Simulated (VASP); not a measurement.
Wanted: the native input for a VASP 6.6.1 run.

* Task: relaxation of cell and atoms
* Functional: PBE
* Potentials or basis: VASP PAW PBE potentials, release 64 (Li_sv, Ge_d, H)
* Cutoff: 600 eV
* k mesh: 4 × 4 × 4
* Occupations: gaussian, width 0.1 eV
* Spin: no spin polarisation
* Dipole correction: no
* Further INCAR settings: ALGO = Normal; EDIFF = 1e-06; IBRION = 2; EDIFFG = -0.04; NSW = 90; ISIF = 3

The structure of LiGeH3 lies in POSCAR:

```
LiGeH3
1.0
    5.6802652100      0.0000000000      0.0000000000
    0.0000000000      5.6802652100      0.0000000000
    0.0000000000      0.0000000000      4.0165540500
Li Ge H
2 2 6
Direct
    0.0000000000      0.5000000000      0.5000000000
    0.5000000000      0.0000000000      0.5000000000
    0.5000000000      0.5000000000      0.0000000000
    0.0000000000      0.0000000000      0.0000000000
    0.7682579800      0.2682579800      0.0000000000
    0.7317420200      0.7682579800      0.0000000000
    0.5000000000      0.5000000000      0.5000000000
    0.2317420200      0.7317420200      0.0000000000
    0.2682579800      0.2317420200      0.0000000000
    0.0000000000      0.0000000000      0.5000000000
```

These files were run (other wordings do the same):

INCAR

```
SYSTEM = LiGeH3
ALGO = Normal
EDIFF = 1E-6
EDIFFG = -0.04
ENCUT = 600
GGA = PE
IBRION = 2
ISIF = 3
ISMEAR = 0
LASPH = .True.
LCHARG = .False.
LREAL = .False.
LWAVE = .False.
NELM = 100
NSW = 90
PREC = Accurate
SIGMA = 0.1
```

KPOINTS

```
k-points
0
Gamma
  4 4 4
  0 0 0
```

Potentials or basis: VASP PAW PBE potentials, release 64 (Li_sv, Ge_d, H).

Run with:

```console
$ cat potpaw_PBE.64/Li_sv/POTCAR potpaw_PBE.64/Ge_d/POTCAR potpaw_PBE.64/H/POTCAR > POTCAR
$ mpirun -np 1 vasp_std > vasp.out
```

It gave:

The relaxed volume is 10.54 Å³/atom. The relaxed cell is a = 5.056 Å, b = 5.056 Å, c = 4.122 Å, α = 90.00°, β = 90.00°, γ = 90.00°. The space group after relaxing (to 0.1 Å) is P4/mbm (No. 127) and the energy gained by relaxing is 60.5 meV/atom. The ionic steps are 25 and the pressure after relaxing is 0.5 GPa. The largest force after relaxing is 0.029 eV/Å. The band gap on the k mesh is zero (bands 20 and 21 overlap by 1.67 eV).

Caveat: the k points lie up to 0.38 Å⁻¹ apart in the final cell, too coarse for converged energies and pressures of a metal; the cutoff is under 1.25 times the usual one of these potentials, so pressure, stress and relaxed cells hold a basis-set (Pulay) error; the volume moved by over 15 % at a fixed basis, so the end points are rough.

Run time: 9.3 min on 1 thread of AMD EPYC 9R45 96-Core Processor (Zen 5), with other jobs on the host, peak memory 0.28 GiB.
